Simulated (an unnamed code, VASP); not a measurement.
## SnGe5: VASP beside the unnamed code

```
CELL_PARAMETERS angstrom
3.38138 0.00000 0.00000
0.00000 3.38138 0.00000
0.00000 0.00000 10.84868
ATOMIC_POSITIONS crystal
Sn 0.50000 0.50000 0.50000
Ge 0.00000 0.00000 0.69265
Ge 0.50000 0.50000 0.83784
Ge 0.00000 0.00000 0.00000
Ge 0.50000 0.50000 0.16216
Ge 0.00000 0.00000 0.30735
```

Alike in both runs: functional PBE; k mesh 6 × 6 × 2; occupations gaussian, width 0.1 eV; no spin polarisation.

The unnamed code relaxed the structure, and its values are those at the end. VASP's run is a single point on that final structure, the one shown.

|  | VASP | unnamed code |
| --- | --- | --- |
| version | VASP 6.6.1 | unnamed code |
| potentials or method | VASP PAW PBE potentials, release 64 (Sn_d, Ge_d) | scalar-relativistic, plane waves, PAW |
| plane-wave cutoff (eV) | 520 | 420 |
| valence electrons in the cell | 84 | 84 |

```tsv
	VASP	unnamed code	unnamed code less VASP
gap on the k mesh at the Fermi level (eV)	none	none	-
pressure (GPa)	0.4	0.3	-0.12
rms of the force components (eV/Å)	0.010	0.008	-0.0015
```

A gap of «none» marks a metal or a gap that the smearing closes.

How long it took:

- unnamed code: 45 s of wall time on 1 thread of an Intel Xeon 6975P-C (Granite Rapids), started by `dft run input.yaml --threads 1 --pin off --max-ram 2560MiB --backend cpu --events-out ev --progress --plain --runs-dir out`.

Each time is that of a single run on a host shared with other jobs, which can slow it. The unnamed code's time covers its whole relaxation, of 9 steps. The unnamed code was a development build. These times show the scale of the cost.
